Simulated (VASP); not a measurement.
Write the native input for VASP 6.6.1 that does the following.

```yaml
Task: single point
Functional: PBE
Potentials_or_basis: VASP PAW PBE potentials, release 64 (Mo_sv, Se)
Cutoff: 520 eV
k_mesh: 10 × 10 × 10
Occupations: gaussian, width 0.1 eV
Spin: no spin polarisation
Dipole_correction: no
Further_INCAR_settings: ALGO = Normal; EDIFF = 1e-07; NBANDS = 24
```

The structure of MoSe3 lies in POSCAR:

```
MoSe3
1.0
    4.9454467296      0.0000000000      0.0000000000
    0.0000000000      4.9454467296      0.0000000000
    0.0000000000      0.0000000000      4.9454467296
Mo Se
1 3
Direct
    0.0000000000      0.0000000000      0.0000000000
    0.0000000000      0.5000000000      0.0000000000
    0.0000000000      0.0000000000      0.5000000000
    0.5000000000      0.0000000000      0.0000000000
```

The cell was generated, and may not be a known phase.

These files were run (other wordings do the same):

INCAR

```
SYSTEM = MoSe3
  ALGO = Normal
  EDIFF = 1E-7
  ENCUT = 520
  GGA = PE
  ISIF = 2
  ISMEAR = 0
  LASPH = .TRUE.
  LCHARG = .FALSE.
  LREAL = .FALSE.
  LWAVE = .FALSE.
  NBANDS = 24
  NELM = 60
  PREC = Accurate
  SIGMA = 0.1
```

KPOINTS

```
k-points
0
G
  10 10 10
  0 0 0
```

Potentials or basis: VASP PAW PBE potentials, release 64 (Mo_sv, Se).

Command:

```bash
$ cat potpaw_PBE.64/Mo_sv/POTCAR potpaw_PBE.64/Se/POTCAR > POTCAR
$ mpirun -np 1 vasp_std > vasp.out
```

Results of the run:

| Property | Result |
| --- | --- |
| Pressure | 0.0 GPa |
| Band gap on the k mesh | zero (bands 16 and 17 overlap by 1.28 eV) |

Wall time 70 s on 1 thread of Intel(R) Xeon(R) 6975P-C (Granite Rapids) (shared host), peak memory 0.32 GiB.
